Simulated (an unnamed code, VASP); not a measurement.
## Two plane-wave programs on W4O

```
CELL_PARAMETERS angstrom
2.73176 0.00000 0.00000
-0.91059 2.57552 0.00000
0.00000 0.00000 25.69141
ATOMIC_POSITIONS crystal
W 0.50000 0.50000 0.33085
W 0.00000 0.00000 0.41767
W 0.50000 0.50000 0.50332
W 0.00000 0.00000 0.59591
O 0.00000 0.00000 0.66212
```

Alike in both runs: task single point; functional PBEsol; k mesh 11 × 11 × 1; occupations gaussian, width 0.1 eV; no spin polarisation; Hubbard terms W d U = 2.0 eV.

|  | VASP | unnamed code |
| --- | --- | --- |
| version | VASP 6.6.1 | unnamed code |
| potentials or method | VASP PAW PBE potentials, release 64 (W_sv, O) | scalar-relativistic, plane waves, PAW |
| plane-wave cutoff (eV) | 520 | 420 |
| valence electrons in the cell | 62 | 62 |

The unnamed code gave:

```
gap on the k mesh at the Fermi level (eV) : none
rms of the force components (eV/Å)        : 0.254
```

Q: Which values does VASP return?

A: gap on the k mesh at the Fermi level (eV): none; rms of the force components (eV/Å): 0.361.

VASP's potentials were made for PBE, not for PBEsol. The programs project onto different local orbitals, so the same U acts differently, and such runs can settle in different states. Atom by atom the forces differ by 0.327 eV/Å (rms over components). A gap of «none» marks a metal or a gap that the smearing closes. The unnamed code's warnings: filled band counts differ across k points, force scf threshold loose.

Neither program's run includes spin-orbit coupling.

Run times:

|  | VASP | unnamed code |
| --- | --- | --- |
| wall time | not given | 32 s |
| run on | 1 core | 1 thread |
| processor | Intel Xeon 8259CL | Arm Neoverse V1 |
| launch command | `mpirun -np 1 vasp_std > vasp.out` | `dft run input.yaml --threads 1 --pin off --max-ram 2560MiB --backend cpu --events-out ev --progress --plain --runs-dir out` |

Each time is that of a single run on a shared host, so it is rough. A time includes anything else that the run computed. The unnamed code was a development build. These times show the scale of the cost.
